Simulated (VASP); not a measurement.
Crystal: Se.

```
CELL_PARAMETERS angstrom
1.92500 1.11140 0.88167
-1.92500 1.11140 0.88167
0.00000 -2.22280 0.88167
ATOMIC_POSITIONS crystal
Se 0.00000 0.00000 0.00000
```

- Program: VASP 6.6.1
- Task: relaxation of cell and atoms
- Functional: r2SCAN
- Potentials or basis: VASP PAW PBE potentials, release 64 (Se)
- Cutoff: 550 eV
- k mesh: 9 × 9 × 9
- Occupations: gaussian, width 0.1 eV
- Spin: no spin polarisation

At the start: pressure 161.1 GPa; volume 11.32 Å³/atom.

**Question.** How do energy, volume and symmetry change on relaxing?

**Answer.** Over 25 steps the energy falls by 3145.8 meV/atom and the volume is 22.34 Å³/atom (+97.4 %); space group R-3m (No. 166, to 0.1 Å) before and after.

The path:
| step | energy change (eV) | largest force (eV/Å) | pressure (GPa) | volume (Å³) |
| --- | --- | --- | --- | --- |
| 1 | 0.0000 | 0.0000 | 161.06 | 11.32 |
| 2 | -1.4313 | 0.0000 | -9.44 | 42.05 |
| 3 | -2.7257 | 0.0000 | -3.36 | 21.62 |
| 4 | -2.7333 | 0.0000 | -2.02 | 21.16 |
| 5 | -2.7369 | 0.0000 | -0.04 | 20.56 |
| 6 | -2.7365 | 0.0000 | -0.81 | 20.78 |
| 7 | -2.8138 | 0.0000 | -0.66 | 20.82 |
| 8 | -3.0374 | 0.0000 | 2.45 | 20.66 |
| 9 | -3.0077 | 0.0000 | 16.14 | 19.22 |
| 10 | -3.0232 | 0.0000 | 14.82 | 19.40 |
| 11 | -3.0628 | 0.0000 | 10.99 | 19.90 |
| 12 | -3.0830 | 0.0000 | 3.80 | 20.83 |
| 13 | -3.0852 | 0.0000 | 5.44 | 20.61 |
| 14 | -3.0852 | 0.0000 | 4.95 | 20.67 |
| 15 | -3.0899 | 0.0000 | 5.07 | 20.71 |
| 16 | -3.1032 | 0.0000 | 5.30 | 20.82 |
| 17 | -3.1192 | 0.0000 | 5.14 | 21.00 |
| 18 | -3.1286 | 0.0000 | 4.07 | 21.14 |
| 19 | -3.1402 | 0.0000 | 1.51 | 21.77 |
| 20 | -3.1428 | 0.0000 | -0.42 | 22.31 |
| 21 | -3.1428 | 0.0000 | -0.25 | 22.26 |
| 22 | -3.1435 | 0.0000 | -0.26 | 22.27 |
| 23 | -3.1451 | 0.0000 | -0.29 | 22.31 |
| 24 | -3.1455 | 0.0000 | -0.35 | 22.36 |
| 25 | -3.1458 | 0.0000 | -0.34 | 22.34 |

Final structure:
```xyz
1
Lattice="2.0355 1.1752 1.5567 -2.0355 1.1752 1.5567 0.0000 -2.3504 1.5567" Properties=species:S:1:pos:R:3 pbc="T T T"
Se    0.0000    0.0000    0.0000
```

Caveat: the volume moved by over 15 % at a fixed basis, so the end points are rough; the PAW data sets were made with another functional, which shifts forces and pressure a little.

Run time: the r2SCAN cell relaxation behind this took 10 min on one MPI rank of Intel Xeon (Emerald Rapids). Launch command: `mpirun -np 1 vasp_std > vasp.out`. The host was shared, so the time is rough.
